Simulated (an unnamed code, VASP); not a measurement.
Two plane-wave programs on AlB3Sb4

```
B Sb Al
1.0
    -2.82150    2.82150    5.60030
     2.82150   -2.82150    5.60030
     2.82150    2.82150   -5.60030
B Sb Al
3 4 1
Direct
  0.75000 0.25000 0.50000
  0.50000 0.50000 0.00000
  0.25000 0.75000 0.50000
  0.14047 0.59339 0.00000
  0.85953 0.85953 0.45292
  0.59339 0.14047 0.00000
  0.40661 0.40661 0.54708
  0.00000 0.00000 0.00000
```

Alike in both runs: task single point; functional PBE; k mesh 6 × 6 × 6; no spin polarisation.

|  | VASP | unnamed code |
| --- | --- | --- |
| version | VASP 6.6.1 | unnamed code |
| potentials or method | VASP PAW PBE potentials, release 64 (B, Sb, Al) | plane waves, PAW |
| plane-wave cutoff (eV) | 520 | 420 |
| occupations | gaussian, width 0.01 eV | fixed |
| valence electrons in the cell | 32 | 72 |

```tsv
	VASP	unnamed code	unnamed code less VASP
gap on the k mesh at the Fermi level (eV)	0.27	0.28	+0.008
pressure (GPa)	-3.8	-4.0	-0.22
rms of the force components (eV/Å)	0.024	0.025	+0.0009
```

VASP's potentials hold 32 valence electrons a cell and the unnamed code's 72, so a difference there can come from the potentials and not from the codes.

Neither program's run includes spin-orbit coupling.

Time and hardware:

- unnamed code: 10 s of wall time on 2 threads of an Arm Neoverse V1, started by `dft run input.yaml --threads 2 --pin off --max-ram 3686MiB --backend cpu --events-out ev --progress --plain --runs-dir out`.

Each run was timed once on a host shared with other jobs, which can slow it. A run may also have computed things that aren't shown. The unnamed code was a development build. These times show the scale of the cost.
